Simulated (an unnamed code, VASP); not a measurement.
**Two plane-wave programs on TePd**

INCAR

```
SYSTEM = TePd
ALGO     = Normal         ! electronic algorithm
EDIFF    = 1E-6           ! SCF threshold, eV
ENCUT    = 500            ! plane-wave cutoff, eV
GGA      = CA             ! functional
GGA_COMPAT= .False.      
ISIF     = 2              ! what is computed and relaxed
ISMEAR   = -1             ! smearing method
LASPH    = .True.         ! aspherical terms in the spheres
LCHARG   = .False.        ! write CHGCAR
LDAU     = .True.         ! DFT+U
LDAUJ    = 0 0          
LDAUL    = 2 -1           ! shell
LDAUPRINT= 1            
LDAUTYPE = 2            
LDAUU    = 4 0            ! U, eV
LMAXMIX  = 4              ! l up to which the mixer works
LREAL    = .False.        ! projectors in reciprocal space
LWAVE    = .False.        ! write WAVECAR
NBANDS   = 15             ! bands
NELM     = 200            ! most SCF steps
PREC     = Accurate       ! precision mode
SIGMA    = 0.05           ! smearing width, eV
```

File KPOINTS:

```
k-points
0
Gamma
  7 7 7
  0 0 0
```

Contents of POSCAR:

```
TePd
1.0
    0.0000000000      3.3105989600      3.3105989600
    3.3105989600      0.0000000000      3.3105989600
    3.3105989600      3.3105989600      0.0000000000
Pd Te
1 1
Direct
    0.0000000000      0.0000000000      0.0000000000
    0.2500000000      0.2500000000      0.2500000000
```

Contents of input.yaml:

```yaml
crystal:
  lattice:
    - [0.0, 3.31059896, 3.31059896]
    - [3.31059896, 0.0, 3.31059896]
    - [3.31059896, 3.31059896, 0.0]
  atoms:
    - { symbol: Pd, position: [0.0, 0.0, 0.0] }
    - { symbol: Te, position: [0.25, 0.25, 0.25] }
hamiltonian:
  xc: lda
  pseudopotentials: { kind: paw }
  hubbard: { sites: [{ species: Pd, l: d, u_eff: 4.0 }] }
kpoints:
  mp_grid: { grid: [7, 7, 7] }
  band_path:
    path:
      - [[0.0, 0.0, 0.0], [0.5, 0.0, 0.5], [0.5, 0.25, 0.75], [0.375, 0.375, 0.75], [0.0, 0.0, 0.0], [0.5, 0.5, 0.5], [0.625, 0.25, 0.625], [0.5, 0.25, 0.75], [0.5, 0.5, 0.5], [0.375, 0.375, 0.75]]
      - [[0.625, 0.25, 0.625], [0.5, 0.0, 0.5]]
    npoints: 14
scf:
  occupations: { method: fermi_dirac, width: 0.05 }
  n_extra_bands: 6
output:
  forces: true
  stress: true
  eigenvalues: true
  fatbands: true
```

Alike in both runs: functional LDA; k mesh 7 × 7 × 7; occupations fermi-dirac, width 0.05 eV; no spin polarisation; Hubbard terms Pd d U = 4.0 eV.

|  | VASP | unnamed code |
| --- | --- | --- |
| version | VASP 6.6.1 | unnamed code |
| potentials or method | VASP PAW LDA potentials, release 64 (Pd, Te) | unnamed-code PAW |
| plane-wave cutoff (eV) | 500 | 420 |
| valence electrons in the cell | 16 | 34 |
| task | single point | band structure |

The unnamed code gave:

```
gap on the k mesh at the Fermi level (eV) : none
pressure (GPa)                            : -12.4
```

What did VASP give for the same quantities?

gap on the k mesh at the Fermi level (eV): none; pressure (GPa): -12.9.

LDA's correlation is that of Perdew and Zunger in VASP and of Perdew and Wang (1992) in the unnamed code. The programs project onto different local orbitals, so the same U acts differently, and such runs can settle in different states. A gap of «none» marks a metal or a gap that the smearing closes. VASP's potentials hold 16 valence electrons a cell and the unnamed code's 34, so a difference there can come from the potentials and not from the codes.

Spin-orbit coupling is off throughout.

Cost of the runs:

- unnamed code: 12 s of wall time on 2 threads of an Arm Neoverse V1, started by `dft run input.yaml --threads 2 --pin off --max-ram 5632MiB --backend cpu --events-out ev --progress --plain --runs-dir out`.

Each run was timed once on a host shared with other jobs, which can slow it. A run may also have computed things that aren't shown. The unnamed code was a development build. These times show the scale of the cost.
